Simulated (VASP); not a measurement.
Wanted: the native input for a VASP 6.6.1 run.

```
Task                   : single point
Functional             : r2SCAN
Potentials or basis    : VASP PAW PBE potentials, release 64 (N, Rb_sv)
Cutoff                 : 660 eV
k mesh                 : 6 × 6 × 6
Occupations            : tetrahedron
Spin                   : no spin polarisation
Dipole correction      : no
Further INCAR settings : ALGO = Normal; EDIFF = 1e-06; NBANDS = 14
```

RbN:

```
N Rb
1.0
     4.26603    0.00000    0.00000
     0.00000    4.26603    0.00000
     0.00000    0.00000    4.26603
N Rb
1 1
Direct
  0.50000 0.50000 0.50000
  0.00000 0.00000 0.00000
```

One way to write it, as run:

POSCAR

```
RbN
1.0
    4.2660270000      0.0000000000      0.0000000000
    0.0000000000      4.2660270000      0.0000000000
    0.0000000000      0.0000000000      4.2660270000
N Rb
1 1
Direct
    0.5000000000      0.5000000000      0.5000000000
    0.0000000000      0.0000000000      0.0000000000
```

INCAR.step1

```
ALGO = Normal ; EDIFF = 1E-5
ENCUT = 660 ; GGA = PE
GGA_COMPAT = False ; ISMEAR = -5
LASPH = True ; LCHARG = False
LREAL = False ; LWAVE = True
NBANDS = 14 ; NELM = 120
PREC = Accurate ; SIGMA = 0.1
```

INCAR.step2

```
ALGO = Normal ; EDIFF = 1E-6
ENCUT = 660 ; GGA_COMPAT = False
ISIF = 2 ; ISMEAR = -5
ISTART = 1 ; LASPH = True
LCHARG = False ; LMIXTAU = True
LREAL = False ; LWAVE = False
METAGGA = R2SCAN ; NBANDS = 14
NELM = 120 ; PREC = Accurate
SIGMA = 0.1
```

KPOINTS

```
k-points
0
Gamma
  6 6 6
```

Potentials or basis: VASP PAW PBE potentials, release 64 (N, Rb_sv).

Run with:

```console
$ cat potpaw_PBE.64/N/POTCAR potpaw_PBE.64/Rb_sv/POTCAR > POTCAR
$ cp INCAR.step1 INCAR
$ mpirun -np 1 vasp_std > vasp.out
$ cp INCAR.step2 INCAR
$ mpirun -np 1 vasp_std > vasp.out
```

It gave:

```yaml
Pressure: -4.6 GPa
Band_gap_on_the_k_mesh: zero (bands 7 and 8 overlap by 0.60 eV)
```

Caveat: the cell stands under tension; the PAW data sets were made with another functional, which shifts forces and pressure a little; tetrahedron occupations give inexact forces and stress in metals.

Wall time 2.2 min on 1 thread of Intel Xeon 8481C (shared host), peak memory 0.22 GiB.
